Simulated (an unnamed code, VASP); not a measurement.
**Hf2BCl6 in VASP and in the unnamed code**

```
Hf B Cl
1.0
     0.00000    3.96490    3.96490
     3.96490    0.00000    3.96490
     3.96490    3.96490    0.00000
Hf B Cl
2 1 6
Direct
  0.25000 0.25000 0.25000
  0.75000 0.75000 0.75000
  0.00000 0.00000 0.00000
  0.75000 0.25000 0.25000
  0.25000 0.75000 0.75000
  0.25000 0.75000 0.25000
  0.75000 0.25000 0.75000
  0.25000 0.25000 0.75000
  0.75000 0.75000 0.25000
```

Change from the starting cell: ordered vacancies on the cation sites of perovskite (Fm-3m, No. 225).

Alike in both runs: task single point; functional PBE; k mesh 4 × 4 × 4; occupations gaussian, width 0.1 eV; no spin polarisation.

```csv
,VASP,unnamed code
version,VASP 6.6.1,unnamed code
potentials or method,"VASP PAW PBE potentials, release 64 (Hf_pv, B, Cl)","scalar-relativistic, plane waves, PAW"
plane-wave cutoff (eV),520,420
valence electrons in the cell,65,97
```

The unnamed code gave:

- gap on the k mesh at the Fermi level (eV): none
- pressure (GPa): 28.7

Q: What did VASP give for the same quantities?

A: gap on the k mesh at the Fermi level (eV): none; pressure (GPa): 28.0.

A gap of «none» marks a metal or a gap that the smearing closes. The functional is the same, so the differences come from potentials, cutoffs and numerics. VASP's potentials hold 65 valence electrons a cell and the unnamed code's 97, so a difference there can come from the potentials and not from the codes.

Neither program's run includes spin-orbit coupling.

Cost of the runs:

- unnamed code: 8.7 s of wall time on 1 thread of an Arm Neoverse N1, started by `dft run input.yaml --threads 1 --pin off --max-ram 2048MiB --backend cpu --events-out ev --progress --plain --runs-dir out`.

Each time is that of a single run on a shared host, so it is rough. A time includes anything else that the run computed. The unnamed code was a development build. These times show the scale of the cost.
